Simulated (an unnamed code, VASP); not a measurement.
## One calculation of GaCuSe2, two programs

The input INCAR:

```
ALGO = Normal
EDIFF = 1E-6
ENCUT = 520
GGA = PE
ISIF = 2
ISMEAR = 1
LASPH = T
LCHARG = F
LREAL = F
LWAVE = F
NBANDS = 26
NELM = 60
PREC = Accurate
SIGMA = 0.2
```

The input KPOINTS:

```
k-points
0
Gamma
  6 6 4
```

The input POSCAR:

```
GaCuSe2
1.0
    3.7295715113      0.0000000000      0.0000000000
    0.0000000000      3.7295715113      0.0000000000
    0.0000000000      0.0000000000      5.2545561345
Cu Se Ga
1 2 1
Direct
    0.0000000000      0.0000000000      0.0000000000
    0.0000000000      0.0000000000      0.5000000000
    0.5000000000      0.5000000000      0.0000000000
    0.5000000000      0.5000000000      0.5000000000
```

Input for the unnamed code:

```yaml
crystal:
  lattice:
    - [3.7295715113, 0.0, 0.0]
    - [0.0, 3.7295715113, 0.0]
    - [0.0, 0.0, 5.2545561345]
  atoms:
    - { symbol: Cu, position: [0.0, 0.0, 0.0] }
    - { symbol: Se, position: [0.0, 0.0, 0.5] }
    - { symbol: Ga, position: [0.5, 0.5, 0.5] }
    - { symbol: Se, position: [0.5, 0.5, 0.0] }
kpoints:
  mp_grid: { grid: [6, 6, 4] }
hamiltonian:
  xc: pbe
scf:
  occupations: { method: cold, width: 0.2 }
  n_extra_bands: 5
output:
  forces: true
  stress: true
  eigenvalues: true
```

Alike in both runs: task single point; functional PBE; k mesh 6 × 6 × 4; no spin polarisation.

|  | VASP | unnamed code |
| --- | --- | --- |
| version | VASP 6.6.1 | unnamed code |
| potentials or method | VASP PAW PBE potentials, release 64 (Cu, Se, Ga_d) | plane waves |
| plane-wave cutoff (eV) | 520 | 420 |
| occupations | methfessel-paxton of order 1, width 0.2 eV | cold, width 0.2 eV |
| valence electrons in the cell | 36 | 64 |

The unnamed code gave:

```
pressure (GPa) : 2.2
```

Q: Which values does VASP return?

A: Pressure (GPa): 2.3.

VASP's potentials hold 36 valence electrons a cell and the unnamed code's 64, so a difference there can come from the potentials and not from the codes.

Cost of the runs:

|  | unnamed code | VASP |
| --- | --- | --- |
| wall time | 2.4 s | not given |
| run on | 4 threads | 1 core |
| processor | Arm Neoverse N1 | Intel Xeon Platinum 8259CL (Skylake/Cascade Lake) |
| launch command | `dft run input.yaml --threads 4 --pin off --max-ram 3686MiB --backend cpu --events-out ev --progress --plain --runs-dir out` | `mpirun -np 1 vasp_std > vasp.out` |

Each run was timed once on a host shared with other jobs, which can slow it. A run may also have computed things that aren't shown. The unnamed code was a development build. These times show the scale of the cost.
